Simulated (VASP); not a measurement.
Here is a VASP 6.6.1 calculation.

Contents of INCAR:

```
SYSTEM = Sn
PREC     = Accurate       ! precision mode
ENCUT    = 520            ! plane-wave cutoff, eV
EDIFF    = 1E-7           ! SCF threshold, eV
ISMEAR   = -1             ! smearing method
SIGMA    = 0.1            ! smearing width, eV
LREAL    = .FALSE.        ! projectors in reciprocal space
LASPH    = .TRUE.         ! aspherical terms in the spheres
NELM     = 60             ! most SCF steps
ALGO     = Normal         ! electronic algorithm
ISIF     = 2              ! what is computed and relaxed
LWAVE    = .FALSE.        ! write WAVECAR
LCHARG   = .FALSE.        ! write CHGCAR
GGA      = PS             ! functional
NBANDS   = 36             ! bands
```

File KPOINTS:

```
regular mesh
0
G
  12 12 4
  0 0 0
```

POSCAR

```
Sn
1.0
    3.2814384706      0.0000000000      0.0000000000
   -1.6407192353      2.8418090765      0.0000000000
    0.0000000000      0.0000000000     10.8492226996
Sn
4
Direct
    1.0000000000      1.0000000000      0.0000000000
    1.0000000000      1.0000000000      0.5000000000
    0.3333333333      0.6666666667      0.2500000000
    0.6666666667      0.3333333333      0.7500000000
```

Potentials or basis: VASP PAW PBE potentials, release 64 (Sn_d).

Launch:

```console
$ cat potpaw_PBE.64/Sn_d/POTCAR > POTCAR
$ mpirun -np 1 vasp_std > vasp.out
```

**Question.** Estimate the pressure.

**Answer.** 2.6 GPa.

**Question.** What does it give for the band gap on the k mesh?

**Answer.** Zero (bands 28 and 29 overlap by 9.13 eV).

Stress tensor (GPa, compression positive):
```
2.72 0.00 0.00
0.00 2.72 0.00
0.00 0.00 2.33
```

Caveat: the PAW data sets were made with another functional, which shifts forces and pressure a little; spin-orbit coupling is left out, which moves the levels of the heavy elements.

Timing: the PBEsol single point behind this (4 atoms in its input) took 58 s (wall time) on one MPI rank of Intel Xeon 6975P-C (Granite Rapids). The host was shared with other jobs.
